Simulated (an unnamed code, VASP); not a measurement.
**Ca2F3: VASP beside the unnamed code**

```
CELL_PARAMETERS angstrom
1.77312 1.02371 8.21930
-1.77312 1.02371 8.21930
0.00000 -2.04742 8.21930
ATOMIC_POSITIONS crystal
Ca 0.40000 0.40000 0.40000
Ca 0.60000 0.60000 0.60000
F 0.00000 0.00000 0.00000
F 0.20950 0.20950 0.20950
F 0.79050 0.79050 0.79050
```

Alike in both runs: task single point; functional PBE; k mesh 6 × 6 × 6; occupations gaussian, width 0.1 eV; no spin polarisation.

|  | VASP | unnamed code |
| --- | --- | --- |
| version | VASP 6.6.1 | unnamed code |
| potentials or method | VASP PAW PBE potentials, release 64 (Ca_sv, F) | scalar-relativistic, plane waves, PAW |
| plane-wave cutoff (eV) | 520 | 420 |
| valence electrons in the cell | 41 | 41 |

VASP gave:

```
gap on the k mesh at the Fermi level (eV)                     : none
pressure (GPa)                                                : -3.3
traceless stress, the component that is largest in VASP (GPa) : -7.79
rms of the force components (eV/Å)                            : 1.042
```

Which values does the unnamed code return?

gap on the k mesh at the Fermi level (eV): none; pressure (GPa): -3.3; traceless stress, the component that is largest in VASP (GPa): -7.74; rms of the force components (eV/Å): 1.048.

Atom by atom the forces differ by 0.007 eV/Å (rms over components). A gap of «none» marks a metal or a gap that the smearing closes.

Cost of the runs:

- unnamed code: 4.6 s of wall time on 1 thread of an Arm Neoverse V2, started by `dft run input.yaml --threads 1 --pin off --max-ram 2560MiB --backend cpu --events-out ev --progress --plain --runs-dir out`.

Each time is that of a single run on a host shared with other jobs, which can slow it. A time includes anything else that the run computed. The unnamed code was a development build. These times show the scale of the cost.
